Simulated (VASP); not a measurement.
# PbS in VASP: further runs

PbS is run at these levels: PBE, r2SCAN; tasks: relaxation of the atoms.

All numbers are computed with VASP 6.6.1; they aren't measurements. Logs are shortened: lines on timing, memory, paths and dates and some standing lists are left out, and cuts for length are marked.

## (1) The cell of the first run

The cell holds a slab with vacuum, 4 atoms: a = 4.130 Å, b = 4.130 Å, c = 11.759 Å, α = 93.75°, β = 93.75°, γ = 89.21°.

## (2) Relaxation of the atoms, PBE

INCAR

```
SYSTEM = PbS
  PREC = Accurate
  ENCUT = 520
  EDIFF = 1E-6
  ISMEAR = -1
  SIGMA = 0.01
  LREAL = .False.
  LASPH = .True.
  NELM = 80
  ALGO = Normal
  ISIF = 2
  LWAVE = .False.
  LCHARG = .False.
  GGA = PE
  IBRION = 2
  NSW = 80
  EDIFFG = -0.02
  KPAR = 4
```

KPOINTS

```
regular mesh
0
Gamma
  8 8 3
  0 0 0
```

POSCAR

```
PbS
1.0
    2.9405000000     -2.9000000000      0.0000000000
    2.9405000000      2.9000000000      0.0000000000
   -1.0800549142      0.0000000000     11.7092938464
Pb S
2 2
Direct
    0.7756000000      0.7756000000      0.6363800000
    0.2244000000      0.2244000000      0.3636200000
    0.2684000000      0.2684000000      0.5986000000
    0.7316000000      0.7316000000      0.4014000000
```

Potentials or basis: VASP PAW PBE potentials, release 64 (Pb_d, S).

Run with:

```
> cat potpaw_PBE.64/Pb_d/POTCAR potpaw_PBE.64/S/POTCAR > POTCAR
> mpirun -np 4 vasp_std > vasp.out
```

OUTCAR:

```text
SYSTEM = PbS
   PREC = Accurate
   ENCUT = 520
   EDIFF = 1E-6
   ISMEAR = -1
   LREAL = .False.
   LASPH = .True.
   NELM = 80
   ISIF = 2
   GGA = PE
   IBRION = 2
   NSW = 80
   EDIFFG = -0.02

 ion  position               nearest neighbor table
   1  0.776  0.776  0.636-   4 2.75   3 2.93   3 2.93   3 2.97   3 2.98
   2  0.224  0.224  0.364-   3 2.75   4 2.93   4 2.93   4 2.97   4 2.98
   3  0.268  0.268  0.599-   2 2.75   1 2.93   1 2.93   1 2.97   1 2.98
   4  0.732  0.732  0.401-   1 2.75   2 2.93   2 2.93   2 2.97   2 2.98

  LATTYP: Found a base centered monoclinic cell.
 ALAT       =     5.8810000000
 B/A-ratio  =     0.9862268322
 C/A-ratio  =     1.9994898827
 COS(beta)  =    -0.0918492146

  Lattice vectors:

 A1 = (   2.9405000000,  -2.9000000000,   0.0000000000)
 A2 = (   2.9405000000,   2.9000000000,   0.0000000000)
 A3 = (  -1.0800549142,   0.0000000000,  11.7092938464)

Analysis of symmetry for initial positions (statically):
=====================================================================
 Subroutine PRICEL returns:
 Original cell was already a primitive cell.

 Routine SETGRP: Setting up the symmetry group for a
 base centered monoclinic supercell.

 Subroutine GETGRP returns: Found  4 space group operations
 (whereof  4 operations were pure point group operations)
 out of a pool of  4 trial point group operations.

The static configuration has the point symmetry C_2h.

Analysis of symmetry for dynamics (positions and initial velocities):
=====================================================================
 Subroutine PRICEL returns:
 Original cell was already a primitive cell.

 Routine SETGRP: Setting up the symmetry group for a
 base centered monoclinic supercell.

 Subroutine GETGRP returns: Found  4 space group operations
 (whereof  4 operations were pure point group operations)
 out of a pool of  4 trial point group operations.

The dynamic configuration has the point symmetry C_2h.

 Subroutine INISYM returns: Found  4 space group operations
 (whereof  4 operations are pure point group operations),
 and found     1 'primitive' translations

----------------------------------------------------------------------------------------

                                     Primitive cell

  volume of cell :     199.7008

  direct lattice vectors                    reciprocal lattice vectors
     2.940500000 -2.900000000  0.000000000     0.170039109 -0.172413793  0.015684257
     2.940500000  2.900000000  0.000000000     0.170039109  0.172413793  0.015684257
    -1.080054914  0.000000000 11.709293846     0.000000000  0.000000000  0.085402247

  length of vectors
     4.129956447  4.129956447 11.759000000     0.242663987  0.242663987  0.085402247

  position of ions in fractional coordinates (direct lattice)
     0.775600000  0.775600000  0.636380000
     0.224400000  0.224400000  0.363620000
     0.268400000  0.268400000  0.598600000
     0.731600000  0.731600000  0.401400000

  ion indices of the primitive-cell ions
   primitive index   ion index
                 1           1
                 2           2
                 3           3
                 4           4

----------------------------------------------------------------------------------------

 KPOINTS: regular mesh

Automatic generation of k-mesh.
 Grid dimensions read from file:
 generate k-points for:    8    8    3

 Generating k-lattice:

  Cartesian coordinates                     Fractional coordinates (reciprocal lattice)
     0.021254889 -0.021551724  0.001960532     0.125000000  0.000000000  0.000000000
     0.021254889  0.021551724  0.001960532     0.000000000  0.125000000  0.000000000
     0.000000000  0.000000000  0.028467416     0.000000000  0.000000000  0.333333333

  Length of vectors
     0.030332998  0.030332998  0.028467416

  Shift w.r.t. Gamma in fractional coordinates (k-lattice)
     0.000000000  0.000000000  0.000000000

 Subroutine IBZKPT returns following result:
 ===========================================

 Found     57 irreducible k-points:

 Following reciprocal coordinates:
            Coordinates               Weight
  0.000000  0.000000  0.000000      1.000000
  0.125000 -0.000000  0.000000      4.000000
  0.250000 -0.000000  0.000000      4.000000
  0.375000  0.000000  0.000000      4.000000
  0.500000 -0.000000  0.000000      2.000000
  0.125000  0.125000  0.000000      2.000000
[... 16 lines left out ...]
  0.125000 -0.000000  0.333333      4.000000
  0.250000 -0.000000  0.333333      4.000000
 [... further k-points ...]
   k-points           NKPTS =     57   k-points in BZ     NKDIM =     57   number of bands    NBANDS=     24
   number of dos      NEDOS =    301   number of ions     NIONS =      4
   total plane-waves  NPLWV =  92160
   dimension x,y,z NGX =    32 NGY =   32 NGZ =   90
   dimension x,y,z NGXF=    64 NGYF=   64 NGZF=  180
   ions per type =               2   2
   NGX,Y,Z   is equivalent  to a cutoff of  12.88, 12.88, 12.72 a.u.
   NGXF,Y,Z  is equivalent  to a cutoff of  25.76, 25.76, 25.45 a.u.
 SYSTEM =  PbS
   PREC   = accura    normal or accurate (medium, high low for compatibility)
   ISTART =      0    job   : 0-new  1-cont  2-samecut
   ICHARG =      2    charge: 1-file 2-atom 10-const
   ISPIN  =      1    spin polarized calculation?
   LNONCOLLINEAR =      F non collinear calculations
   LSORBIT =      F    spin-orbit coupling
   LASPH  =      T    aspherical Exc in radial PAW
   ENCUT  =  520.0 eV  38.22 Ry    6.18 a.u.   7.68  7.68 21.86*2*pi/ulx,y,z
   NELM   =     80;   NELMIN=  2; NELMDL= -5     # of ELM steps
   EDIFF  = 0.1E-05   stopping-criterion for ELM
   LREAL  =      F    real-space projection
   EDIFFG = -.2E-01   stopping-criterion for IOM
   NSW    =     80    number of steps for IOM
   IBRION =      2    ionic relax: 0-MD 1-quasi-New 2-CG
   NFREE  =      1    steps in history (QN), initial steepest desc. (CG)
   ISIF   =      2    stress and relaxation
   ISYM   =      2    0-nonsym 1-usesym 2-fastsym
   POTIM  = 0.5000    time-step for ionic-motion
   TEBEG  =    0.0;   TEEND  =   0.0 temperature during run
   PSTRESS=    0.0 pullay stress
   NELECT =      40.0000    total number of electrons
   NUPDOWN=      -1.0000    fix difference up-down
   EMIN   =  10.00;   EMAX   =-10.00  energy-range for DOS
   EFERMI =   0.00;   METHOD = LEGACY
   ISMEAR =    -1;   SIGMA  =   0.01  broadening in eV -4-tet -1-fermi 0-gaus
   EFERMI_NEDOS =   21; number of points for ismear=-14 and -15
   IALGO  =     38    algorithm
   IMIX   =      4    mixing-type and parameters
     AMIX     =   0.40;   BMIX     =  1.00
     AMIX_MAG =   1.60;   BMIX_MAG =  1.00
  volume/ion in A,a.u.               =      49.93       336.91
  Fermi-wavevector in a.u.,A,eV,Ry     =   0.957859  1.810091 12.483259  0.917494
  Thomas-Fermi vector in A             =   2.086915
   LORBIT       =      0    0 simple, 1 ext, 2 COOP (PROOUT), +10 PAW based schemes
   GGA     = PE    functional components
   LHFCALC =     F    Hartree Fock is set to
   AEXX    =    0.0000 exact exchange contribution
   IVDW    =     0    specifies the selected vdW correction
   LEPSILON=     F    determine dielectric tensor
   LRPA    =     F    only Hartree local field effects (RPA)
 conjugate gradient relaxation of ions
 non-spin polarized calculation
  energy-cutoff  :      520.00
  volume of cell :      199.70
 maximum number of plane-waves:      5395
   NGX = 15   NGY = 15   NGZ = 43

--------------------------------------- Ionic step        1  -------------------------------------------

 number of electron      40.0000009 magnetization

 Free energy of the ion-electron system (eV)
  ---------------------------------------------------
  ext. energy  EPLUGINS =         0.00000000
  ---------------------------------------------------
  free energy    TOTEN  =       -17.18340325 eV

  energy without entropy =      -17.18340325  energy(sigma->0) =      -17.18340325

------------------------ aborting loop because EDIFF is reached ----------------------------------------

  FORCE on cell =-STRESS in cart. coord.  units (eV):
  Direction    XX          YY          ZZ          XY          YZ          ZX
  --------------------------------------------------------------------------------------
  -------------------------------------------------------------------------------------
  Total        0.6367967      1.7444178     -1.5027408      0.0000000      0.0000000     -0.0126140
  in kB        5.1089484     13.9952677    -12.0563203      0.0000000      0.0000000     -0.1012007
  external PRESSURE =       2.3492986 kB  Pullay stress =       0.0000000 kB

 VOLUME and BASIS-vectors are now :
 -----------------------------------------------------------------------------
  energy-cutoff  :      520.00
  volume of cell :      199.70
      direct lattice vectors                 reciprocal lattice vectors
     2.940500000 -2.900000000  0.000000000     0.170039109 -0.172413793  0.015684257
     2.940500000  2.900000000  0.000000000     0.170039109  0.172413793  0.015684257
    -1.080054914  0.000000000 11.709293846     0.000000000  0.000000000  0.085402247
[... 229 lines left out ...]
 POSITION                                       TOTAL-FORCE (eV/Angst)
 -----------------------------------------------------------------------------------
      3.87210      0.00000      7.31677        -0.001934      0.000000     -0.015724
      0.92885      0.00000      4.39252         0.001934      0.000000      0.015724
      0.92986      0.00000      7.11246         0.002039      0.000000     -0.033963
      3.87109      0.00000      4.59683        -0.002039      0.000000      0.033963
 -----------------------------------------------------------------------------------
    total drift:                                0.000000      0.000000      0.000000

  FREE ENERGIE OF THE ION-ELECTRON SYSTEM (eV)
  ---------------------------------------------------
  free  energy   TOTEN  =       -17.2295121392 eV

  energy  without entropy=      -17.2295121392  energy(sigma->0) =      -17.22951214

--------------------------------------- Ionic step        8  -------------------------------------------

 number of electron      40.0000011 magnetization

 Free energy of the ion-electron system (eV)
  ---------------------------------------------------
  ext. energy  EPLUGINS =         0.00000000
  ---------------------------------------------------
  free energy    TOTEN  =       -17.22984357 eV

  energy without entropy =      -17.22984357  energy(sigma->0) =      -17.22984357

 E-fermi :   0.9431     XC(G=0):  -5.8539

 val. band max:        0.6987039783   @ k =   0.3750   0.0000   0.3333
 cond. band min:       2.2536195008   @ k =   0.0000   0.0000   0.3333
 fundamental gap:      1.5549155225
 Fermi energy:         0.9431120643

 k-point     1 :       0.0000    0.0000    0.0000
  band No.  band energies     occupation
      1     -15.7019      2.00000
      2     -15.5818      2.00000
      3     -15.5761      2.00000
      4     -15.5664      2.00000
      5     -15.5452      2.00000
      6     -15.5407      2.00000
[... 16 lines left out ...]
     23       5.5127      0.00000
     24       6.0782      0.00000
[... 598 lines left out ...]
      2     -15.5796      2.00000
      3     -15.5624      2.00000
      4     -15.5517      2.00000
      5     -15.5513      2.00000
      6     -15.5450      2.00000
[... 16 lines left out ...]
     23       4.5624      0.00000
     24       4.7480      0.00000

 [... further k-points ...]
[... 5 lines left out ...]
  --------------------------------------------------------------------------------------
  -------------------------------------------------------------------------------------
  Total        1.7925319      3.0722720     -0.1168794      0.0000000      0.0000000     -0.0014389
  in kB       14.3812819     24.6484929     -0.9377099      0.0000000      0.0000000     -0.0115442
  external PRESSURE =      12.6973550 kB  Pullay stress =       0.0000000 kB

 VOLUME and BASIS-vectors are now :
 -----------------------------------------------------------------------------
  energy-cutoff  :      520.00
  volume of cell :      199.70
      direct lattice vectors                 reciprocal lattice vectors
     2.940500000 -2.900000000  0.000000000     0.170039109 -0.172413793  0.015684257
     2.940500000  2.900000000  0.000000000     0.170039109  0.172413793  0.015684257
    -1.080054914  0.000000000 11.709293846     0.000000000  0.000000000  0.085402247

 POSITION                                       TOTAL-FORCE (eV/Angst)
 -----------------------------------------------------------------------------------
      3.87229      0.00000      7.32521        -0.001991      0.000000     -0.019057
      0.92865      0.00000      4.38408         0.001991      0.000000      0.019057
      0.93004      0.00000      7.09883         0.001662      0.000000     -0.011313
      3.87091      0.00000      4.61046        -0.001662      0.000000      0.011313
 -----------------------------------------------------------------------------------
    total drift:                               -0.000000     -0.000000     -0.000000

  FREE ENERGIE OF THE ION-ELECTRON SYSTEM (eV)
  ---------------------------------------------------
  free  energy   TOTEN  =       -17.2298435672 eV

  energy  without entropy=      -17.2298435672  energy(sigma->0) =      -17.22984357

 reached required accuracy - stopping structural energy minimisation
```

Run time: 5.1 min. Hardware: 4 MPI ranks of Intel Xeon 6975P-C (Granite Rapids), shared host; peak memory 0.46 GiB.

What came out:

```
Free energy                  : -17.2298 eV
Energy gained by relaxing    : 11.6 meV/atom
Ionic steps                  : 8
Largest force after relaxing : 0.019 eV/Å
Band gap on the k mesh       : 1.55 eV (least direct gap 1.83 eV)
```

Forces in eV/Å, atoms in the order of the input:
```
Pb  -0.002  0.000 -0.019
Pb   0.002  0.000  0.019
S    0.002  0.000 -0.011
S   -0.002  0.000  0.011
```

The path:
| step | energy change (eV) | largest force (eV/Å) | pressure (GPa) |
| --- | --- | --- | --- |
| 1 | 0.0000 | 0.4100 | 0.23 |
| 2 | -0.0144 | 0.3034 | 0.47 |
| 3 | -0.0284 | 0.1595 | 1.01 |
| 4 | -0.0284 | 0.1737 | 1.05 |
| 5 | -0.0324 | 0.1486 | 1.07 |
| 6 | -0.0413 | 0.0826 | 1.16 |
| 7 | -0.0461 | 0.0340 | 1.29 |
| 8 | -0.0464 | 0.0192 | 1.27 |

Final structure:
```cif
data_structure
_symmetry_space_group_name_H-M 'P 1'
_symmetry_Int_Tables_number 1
_cell_length_a 4.1300
_cell_length_b 4.1300
_cell_length_c 11.7590
_cell_angle_alpha 93.750
_cell_angle_beta 93.750
_cell_angle_gamma 89.205
_cell_volume 199.70
loop_
_atom_site_label
_atom_site_type_symbol
_atom_site_fract_x
_atom_site_fract_y
_atom_site_fract_z
_atom_site_occupancy
Pb1 Pb 0.77333 0.77333 0.62559 1
Pb2 Pb 0.22667 0.22667 0.37441 1
S1 S 0.26948 0.26948 0.60626 1
S2 S 0.73052 0.73052 0.39374 1
```

Levels at points of the mesh, in eV from the valence-band top:
```tsv
k point	band 17	band 18	band 19	band 20	band 21	band 22	band 23	band 24
(0.00, 0.00, 0.00)	-2.63	-1.71	-1.59	-0.31	1.66	3.29	4.81	5.38
(0.50, 0.00, 0.00)	-1.18	-1.18	-0.20	-0.20	1.94	1.94	2.99	2.99
(0.50, 0.50, 0.00)	-3.17	-3.14	-1.66	-1.55	3.82	3.94	5.09	5.16
```

Caveat: there is no dipole correction, which matters where the two faces differ; spin-orbit coupling is left out, which moves the levels of the heavy elements.

(Continued in part 2 of 2.)
